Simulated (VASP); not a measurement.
Input of a VASP 6.6.1 run:

File INCAR:

```
SYSTEM = CaBr
PREC = Accurate ; ENCUT = 500
EDIFF = 1E-6 ; ISMEAR = -1
SIGMA = 0.05 ; LREAL = .FALSE.
LASPH = .TRUE. ; NELM = 120
ALGO = Normal ; ISIF = 2
LWAVE = .FALSE. ; LCHARG = .TRUE.
GGA = PE ; LELF = .TRUE.
LVHAR = .TRUE. ; NBANDS = 16
GGA_COMPAT = .FALSE.
```

KPOINTS

```
Automatic mesh
0
G
  7 7 5
  0 0 0
```

The input POSCAR:

```
CaBr
1.0
    3.9170223818      0.0000000000      0.0000000000
   -1.9585111909      3.3922408898      0.0000000000
    0.0000000000      0.0000000000      4.3410340000
Br Ca
1 1
Direct
    0.3333333333      0.6666666667      0.5000000000
    0.0000000000      0.0000000000      0.0000000000
```

Potentials or basis: VASP PAW PBE potentials, release 64 (Br, Ca_sv).

Command:

```bash
$ cat potpaw_PBE.64/Br/POTCAR potpaw_PBE.64/Ca_sv/POTCAR > POTCAR
$ mpirun -np 1 vasp_std > vasp.out
```

Question: Estimate the band gap on the k mesh.

Answer: Zero (an odd number of electrons rules out a gap without spin polarisation).

Question: Estimate the pressure.

Answer: 0.4 GPa.

Stress tensor (GPa, compression positive):
```
0.16 0.00 0.00
0.00 0.16 0.00
0.00 0.00 0.79
```

Caveat: an odd number of electrons without spin polarisation forces a metal; a magnetic or distorted state may lie lower.

Run time: the PBE single point behind this (2 atoms in its input) took 39 s (wall time) on one MPI rank of Intel Xeon 8481C. The host was shared, so the time is rough.
